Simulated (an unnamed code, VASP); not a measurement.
# One calculation of ReO3F, two programs

```
Re O F
1.0
    11.09000    0.00000    0.00000
     0.00000   11.09000    0.00000
     0.00000    0.00000   11.09000
Re O F
1 3 1
Direct
  0.50297 0.49674 0.50297
  0.59394 0.58260 0.59394
  0.41711 0.40577 0.59394
  0.59394 0.40577 0.41711
  0.40577 0.59394 0.40577
```

Alike in both runs: task single point; functional PBE; k mesh 1 × 1 × 1; occupations gaussian, width 0.01 eV; non-collinear spin, spin-orbit coupling.

```csv
,VASP,unnamed code
version,VASP 6.6.1,unnamed code
potentials or method,"VASP PAW PBE potentials, release 64 (Re_sv_GW, O_h, F_h)","plane waves, PAW"
plane-wave cutoff (eV),1010,420
valence electrons in the cell,40,40
```

```tsv
	VASP	unnamed code	unnamed code less VASP
rms of the force components (eV/Å)	0.197	0.284	+0.0871
```

Atom by atom the forces differ by 0.088 eV/Å (rms over components). The unnamed code's warnings: xc potential rough in thin density.

How long it took:

|  | VASP | unnamed code |
| --- | --- | --- |
| wall time | not given | 13 s |
| run on | 1 core | 2 threads |
| processor | Intel Xeon Platinum 8488C (Sapphire Rapids) | Arm Neoverse V1 |
| launch command | `mpirun -np 1 vasp_ncl > vasp.out` | `dft run input.yaml --threads 2 --pin off --max-ram 5120MiB --backend cpu --events-out ev --progress --plain --runs-dir out` |

Each run was timed once on a host shared with other jobs, which can slow it. A run may also have computed things that aren't shown. The unnamed code was a development build.
